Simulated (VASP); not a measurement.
Write the native input for VASP 6.6.1 that does the following.

| Property | Result |
| --- | --- |
| Task | single point |
| Functional | PBEsol |
| Potentials or basis | VASP PAW PBE potentials, release 64 (K_sv, Cl) |
| Cutoff | 500 eV |
| k mesh | 6 × 6 × 6 |
| Occupations | gaussian, width 0.01 eV |
| Spin | no spin polarisation |
| Dipole correction | no |
| Further INCAR settings | ALGO = Normal; EDIFF = 1e-06; NBANDS = 15 |

The structure of KCl lies in POSCAR:

```
KCl
1.0
    3.0900648053      3.0900648053      0.0000000000
   -3.0900648053      3.0900648053      0.0000000000
    0.0000000000      3.0900648053      3.1400052466
K Cl
1 1
Direct
    0.0000000000      0.0000000000      0.0000000000
    0.5000000000      0.5000000000      0.0000000000
```

This cell differs from its parent crystal: in-plane strain -0.01.

These files were run (other wordings do the same):

INCAR

```
ALGO = Normal
EDIFF = 1E-6
ENCUT = 500
GGA = PS
GGA_COMPAT = False
ISIF = 2
ISMEAR = 0
LASPH = True
LCHARG = True
LELF = True
LREAL = False
LVHAR = True
LWAVE = False
NBANDS = 15
NELM = 120
PREC = Accurate
SIGMA = 0.01
```

KPOINTS

```
k-points
0
Gamma
  6 6 6
```

Potentials or basis: VASP PAW PBE potentials, release 64 (K_sv, Cl).

The run is started by

```console
$ cat potpaw_PBE.64/K_sv/POTCAR potpaw_PBE.64/Cl/POTCAR > POTCAR
$ mpirun -np 1 vasp_std > vasp.out
```

It gave:

The pressure is 0.3 GPa. The band gap on the k mesh is 5.14 eV.

Caveat: the cell differs from its parent crystal (in-plane strain -0.01); the PAW data sets were made with another functional, which shifts forces and pressure a little.

Run time: 33 s on 1 thread of AMD EPYC 7R13, with other jobs on the host, peak memory 0.18 GiB.
